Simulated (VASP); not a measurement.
A run of VASP 6.6.1 is set up as follows.

Contents of INCAR:

```
SYSTEM = InGaSe
ALGO = Normal
EDIFF = 1E-6
ENCUT = 500
GGA = PE
GGA_COMPAT = .False.
ISIF = 2
ISMEAR = 0
LASPH = .True.
LCHARG = .False.
LREAL = .False.
LWAVE = .False.
NBANDS = 23
NELM = 120
PREC = Accurate
SIGMA = 0.1
```

Contents of KPOINTS:

```
k-points
0
Gamma
  6 6 4
  0 0 0
```

The input POSCAR:

```
InGaSe
1.0
    4.1236574097      0.0000000000      0.0000000000
   -2.0618287048      3.5711920733      0.0000000000
    0.0000000000      0.0000000000      5.1258772447
In Ga Se
1 1 1
Direct
    0.3333333333      0.6666666667      0.3398984412
    0.6666666667      0.3333333333      0.7130049070
    0.0000000000      0.0000000000      0.9870966518
```

Potentials or basis: VASP PAW PBE potentials, release 64 (In_d, Ga_d, Se).

Command:

```console
$ cat potpaw_PBE.64/In_d/POTCAR potpaw_PBE.64/Ga_d/POTCAR potpaw_PBE.64/Se/POTCAR > POTCAR
$ mpirun -np 1 vasp_std > vasp.out
```

(1) What does it give for the largest force?

(2) Predict the pressure.

(3) Predict the band gap on the k mesh.

Answers

(1) 0.037 eV/Å.

(2) 0.9 GPa.

(3) zero (bands 16 and 17 overlap by 1.04 eV).

Caveat: spin-orbit coupling is left out, which moves the levels of the heavy elements.

Timing: the PBE single point behind this (3 atoms in its input) took 37 s of wall time on one MPI rank of Intel Xeon (Emerald Rapids). The host was shared, so the time is rough.
